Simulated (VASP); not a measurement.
MoS2:

```
Mo S
1.0
     3.16900    0.00000    0.00000
    -1.58450    2.74443    0.00000
     0.00000    0.00000   12.32400
Mo S
2 4
Cartesian
  0.0000 1.8296 3.0810
  1.5845 0.9148 9.2430
  0.0000 1.8296 7.6938
  1.5845 0.9148 1.5318
  0.0000 1.8296 10.7922
  1.5845 0.9148 4.6302
```

Base run:

```yaml
Program: VASP 6.6.1
Functional: LDA
Potentials_or_basis: VASP PAW LDA potentials, release 64 (Mo_sv, S)
Cutoff: 400 eV
k_mesh: 10 × 10 × 3
Occupations: fermi-dirac, width 0.02 eV
Spin: collinear spin
Starting_moments: "[2.0, 2.0, 0.0, 0.0, 0.0, 0.0] μB"
```

Its results: band gap on the k mesh 0.87 eV (least direct gap 1.87 eV); pressure -4.2 GPa; net moment 0.00 μB per cell; largest force 0.166 eV/Å.

Task: The run is repeated on the same cell with these changes: functional from LDA to PBEsol; potentials or basis from VASP PAW LDA potentials, release 64 (Mo_sv, S) to VASP PAW PBE potentials, release 64 (Mo_sv, S). What comes out?

Result: Band gap on the k mesh 0.91 eV (least direct gap 1.87 eV); pressure -1.7 GPa; net moment 0.00 μB per cell; largest force 0.007 eV/Å.

Caveats: the cell stands under tension (at least some runs); the PAW data sets were made with another functional, which shifts forces and pressure a little (at least some runs); this functional lacks dispersion, which binds layers or chains, so the pressure and a relaxed spacing across them are unreliable (at least some runs).

A k mesh can miss the band edges.

Cost: of two timed runs behind this (inputs of 6 atoms), the shorter took 2.5 min of wall time and the longer 2.7 min, on one MPI rank of Intel Xeon Platinum 8375C (Ice Lake). Launch command: `mpirun -np 1 vasp_std > vasp.out`. The hosts were shared with other jobs, which can slow a run.
